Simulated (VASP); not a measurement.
# TiN (Fm-3m) in VASP: a series of runs

The runs below take TiN through single point, with PBE.

Everything below comes from runs of VASP 6.6.1. Logs are shortened: lines on timing, memory, paths and dates and some standing lists are left out, and cuts for length are marked.

## Step 1: The cell of the first run

Symmetry: Fm-3m, No. 225, cubic system. The conventional cell has a = 4.238 Å, b = 4.238 Å, c = 4.238 Å, α = 90.00°, β = 90.00°, γ = 90.00°. Within 2.8 Å of Ti (site symmetry m-3m) lie 6 N at 2.12 Å. Within 2.8 Å of N (site symmetry m-3m) lie 6 Ti at 2.12 Å.

## Step 2: Single point, PBE

INCAR reads:

```
SYSTEM = TiN
PREC = Accurate
ENCUT = 600
EDIFF = 1E-6
ISMEAR = 0
SIGMA = 0.1
LREAL = .False.
LASPH = .True.
NELM = 120
ALGO = Normal
ISIF = 2
LWAVE = .False.
LCHARG = .False.
GGA = PE
NBANDS = 16
GGA_COMPAT = .False.
```

KPOINTS reads:

```
regular mesh
0
Gamma
  28 28 28
  0 0 0
```

POSCAR reads:

```
TiN
1.0
    0.0000000000      2.1190000000      2.1190000000
    2.1190000000      0.0000000000      2.1190000000
    2.1190000000      2.1190000000      0.0000000000
Ti N
1 1
Direct
    0.0000000000      0.0000000000      0.0000000000
    0.5000000000      0.5000000000      0.5000000000
```

Potentials or basis: VASP PAW PBE potentials, release 64 (Ti_sv, N).

On the command line:

```sh
$ cat potpaw_PBE.64/Ti_sv/POTCAR potpaw_PBE.64/N/POTCAR > POTCAR
$ mpirun -np 1 vasp_std > vasp.out
```

OUTCAR:

```text
SYSTEM = TiN
   PREC = Accurate
   ENCUT = 600
   EDIFF = 1E-6
   ISMEAR = 0
   LREAL = .False.
   LASPH = .True.
   NELM = 120
   ISIF = 2
   GGA = PE

 ion  position               nearest neighbor table
   1  0.000  0.000  0.000-   2 2.12   2 2.12   2 2.12   2 2.12   2 2.12   2 2.12
   2  0.500  0.500  0.500-   1 2.12   1 2.12   1 2.12   1 2.12   1 2.12   1 2.12

  LATTYP: Found a face centered cubic cell.
 ALAT       =     4.2380000000

  Lattice vectors:

 A1 = (   0.0000000000,   2.1190000000,   2.1190000000)
 A2 = (   2.1190000000,   0.0000000000,   2.1190000000)
 A3 = (   2.1190000000,   2.1190000000,   0.0000000000)

Analysis of symmetry for initial positions (statically):
=====================================================================
 Subroutine PRICEL returns:
 Original cell was already a primitive cell.

 Routine SETGRP: Setting up the symmetry group for a
 face centered cubic supercell.

 Subroutine GETGRP returns: Found 48 space group operations
 (whereof 48 operations were pure point group operations)
 out of a pool of 48 trial point group operations.

The static configuration has the point symmetry O_h .

Analysis of symmetry for dynamics (positions and initial velocities):
=====================================================================
 Subroutine PRICEL returns:
 Original cell was already a primitive cell.

 Routine SETGRP: Setting up the symmetry group for a
 face centered cubic supercell.

 Subroutine GETGRP returns: Found 48 space group operations
 (whereof 48 operations were pure point group operations)
 out of a pool of 48 trial point group operations.

The dynamic configuration has the point symmetry O_h .

 Subroutine INISYM returns: Found 48 space group operations
 (whereof 48 operations are pure point group operations),
 and found     1 'primitive' translations

----------------------------------------------------------------------------------------

                                     Primitive cell

  volume of cell :      19.0293

  direct lattice vectors                    reciprocal lattice vectors
     0.000000000  2.119000000  2.119000000    -0.235960359  0.235960359  0.235960359
     2.119000000  0.000000000  2.119000000     0.235960359 -0.235960359  0.235960359
     2.119000000  2.119000000  0.000000000     0.235960359  0.235960359 -0.235960359

  length of vectors
     2.996718539  2.996718539  2.996718539     0.408695330  0.408695330  0.408695330

  position of ions in fractional coordinates (direct lattice)
     0.000000000  0.000000000  0.000000000
     0.500000000  0.500000000  0.500000000

[... 78 lines left out ...]
   EDIFFG = 0.1E-04   stopping-criterion for IOM
   NSW    =      0    number of steps for IOM
   IBRION =     -1    ionic relax: 0-MD 1-quasi-New 2-CG
   NFREE  =      0    steps in history (QN), initial steepest desc. (CG)
   ISIF   =      2    stress and relaxation
   ISYM   =      2    0-nonsym 1-usesym 2-fastsym
   POTIM  = 0.5000    time-step for ionic-motion
   TEBEG  =    0.0;   TEEND  =   0.0 temperature during run
   PSTRESS=    0.0 pullay stress
   NELECT =      17.0000    total number of electrons
   NUPDOWN=      -1.0000    fix difference up-down
   EMIN   =  10.00;   EMAX   =-10.00  energy-range for DOS
   EFERMI =   0.00;   METHOD = LEGACY
   ISMEAR =     0;   SIGMA  =   0.10  broadening in eV -4-tet -1-fermi 0-gaus
   EFERMI_NEDOS =   21; number of points for ismear=-14 and -15
   IALGO  =     38    algorithm
   IMIX   =      4    mixing-type and parameters
     AMIX     =   0.40;   BMIX     =  1.00
     AMIX_MAG =   1.60;   BMIX_MAG =  1.00
  volume/ion in A,a.u.               =       9.51        64.21
  Fermi-wavevector in a.u.,A,eV,Ry     =   1.576704  2.979539 33.824024  2.485996
  Thomas-Fermi vector in A             =   2.677497
   LORBIT       =      0    0 simple, 1 ext, 2 COOP (PROOUT), +10 PAW based schemes
   GGA     = PE    functional components
   LHFCALC =     F    Hartree Fock is set to
   AEXX    =    0.0000 exact exchange contribution
   IVDW    =     0    specifies the selected vdW correction
   LEPSILON=     F    determine dielectric tensor
   LRPA    =     F    only Hartree local field effects (RPA)
 non-spin polarized calculation
 Gauss-broadening in eV      SIGMA  =   0.10
  energy-cutoff  :      600.00
  volume of cell :       19.03
 maximum number of plane-waves:       648
   NGX = 11   NGY = 11   NGZ = 11

 number of electron      17.0000001 magnetization

 Free energy of the ion-electron system (eV)
  ---------------------------------------------------
  ext. energy  EPLUGINS =         0.00000000
  ---------------------------------------------------
  free energy    TOTEN  =       -19.63914223 eV

  energy without entropy =      -19.63487512  energy(sigma->0) =      -19.63700867

 E-fermi :  11.4864     XC(G=0): -13.0346

 val. band max:       11.4811285368   @ k =  -0.3929   0.3214   0.0357
 cond. band min:      11.4885315608   @ k =  -0.4643   0.2500   0.0000
 fundamental gap:      0.0074030240
 Fermi energy:        11.4863700295

 k-point     1 :       0.0000    0.0000    0.0000
  band No.  band energies     occupation
      1     -46.3833      2.00000
      2     -22.3614      2.00000
      3     -22.3614      2.00000
      4     -22.3614      2.00000
      5      -5.6338      2.00000
      6       9.4375      2.00000
[... 433 lines left out ...]
      3     -22.4080      2.00000
      4     -22.3980      2.00000
      5      -4.0954      2.00000
      6       4.9859      2.00000
[... 8 lines left out ...]
     15      24.3630      0.00000
     16      27.8793      0.00000

 [... further k-points ...]

------------------------ aborting loop because EDIFF is reached ----------------------------------------

  FORCE on cell =-STRESS in cart. coord.  units (eV):
  Direction    XX          YY          ZZ          XY          YZ          ZX
  --------------------------------------------------------------------------------------
  -------------------------------------------------------------------------------------
  Total        0.2488536      0.2488536      0.2488536      0.0000000      0.0000000      0.0000000
  in kB       20.9522975     20.9522975     20.9522975      0.0000000      0.0000000      0.0000000
  external PRESSURE =      20.9522975 kB  Pullay stress =       0.0000000 kB

 VOLUME and BASIS-vectors are now :
 -----------------------------------------------------------------------------
  energy-cutoff  :      600.00
  volume of cell :       19.03
      direct lattice vectors                 reciprocal lattice vectors
     0.000000000  2.119000000  2.119000000    -0.235960359  0.235960359  0.235960359
     2.119000000  0.000000000  2.119000000     0.235960359 -0.235960359  0.235960359
     2.119000000  2.119000000  0.000000000     0.235960359  0.235960359 -0.235960359

 POSITION                                       TOTAL-FORCE (eV/Angst)
 -----------------------------------------------------------------------------------
      0.00000      0.00000      0.00000        -0.000000      0.000000      0.000000
      2.11900      2.11900      2.11900         0.000000     -0.000000     -0.000000
 -----------------------------------------------------------------------------------
    total drift:                                0.000000     -0.000000     -0.000000

  FREE ENERGIE OF THE ION-ELECTRON SYSTEM (eV)
  ---------------------------------------------------
  free  energy   TOTEN  =       -19.6391422277 eV

  energy  without entropy=      -19.6348751219  energy(sigma->0) =      -19.63700867
```

OSZICAR:

```text
N       E                     dE             d eps       ncg     rms          rms(c)
DAV:   1     0.144789930030E+03    0.14479E+03   -0.90552E+03 20016   0.140E+03
DAV:   2    -0.157922621922E+02   -0.16058E+03   -0.15043E+03 21664   0.373E+02
DAV:   3    -0.245916833145E+02   -0.87994E+01   -0.87053E+01 26568   0.897E+01
DAV:   4    -0.248029673618E+02   -0.21128E+00   -0.21105E+00 24016   0.129E+01
DAV:   5    -0.248074315241E+02   -0.44642E-02   -0.44641E-02 24240   0.169E+00    0.182E+01
DAV:   6    -0.200168705927E+02    0.47906E+01   -0.12920E+01 26552   0.541E+01    0.680E+00
DAV:   7    -0.196797939721E+02    0.33708E+00   -0.17057E+00 23192   0.164E+01    0.496E+00
DAV:   8    -0.199091291626E+02   -0.22934E+00   -0.10899E+00 27064   0.155E+01    0.611E+00
DAV:   9    -0.196509969076E+02    0.25813E+00   -0.34988E-01 22736   0.917E+00    0.167E+00
DAV:  10    -0.196430757754E+02    0.79211E-02   -0.30861E-02 24920   0.199E+00    0.534E-01
DAV:  11    -0.196391962316E+02    0.38795E-02   -0.54119E-03 29528   0.997E-01    0.177E-01
DAV:  12    -0.196391331376E+02    0.63094E-04   -0.50851E-04 24080   0.229E-01    0.283E-02
DAV:  13    -0.196391442281E+02   -0.11091E-04   -0.27804E-05 23440   0.485E-02    0.259E-02
DAV:  14    -0.196391421961E+02    0.20320E-05   -0.54102E-06 24864   0.280E-02    0.313E-03
DAV:  15    -0.196391422277E+02   -0.31596E-07   -0.21965E-07 12760   0.474E-03
   1 F= -.19639142E+02 E0= -.19637009E+02  d E =-.426711E-02
```

It took 2.8 min on 1 thread of Intel Xeon 8481C, shared host; peak memory 0.33 GiB.

Results:

* Free energy: -19.6391 eV
* Pressure: 2.1 GPa
* Band gap on the k mesh: zero (an odd number of electrons rules out a gap without spin polarisation)

Levels at points of the mesh, in eV from the Fermi level:
```csv
k point,band 6,band 7,band 8,band 9,band 10,band 11,band 12,band 13
"(0.00, 0.00, 0.00)",-2.05,-2.05,-2.05,-0.62,-0.62,-0.62,0.58,0.58
"(0.50, 0.00, 0.00)",-8.10,-5.49,-5.49,1.69,1.69,2.36,5.74,5.74
"(0.50, 0.50, 0.00)",-5.84,-3.24,-3.24,-3.08,1.64,2.39,2.39,3.62
```

Caveat: an odd number of electrons without spin polarisation forces a metal; a magnetic or distorted state may lie lower.

[end of part 1 of 2]

The gap in the log of VASP goes by the Fermi energy; the results here count the filled bands.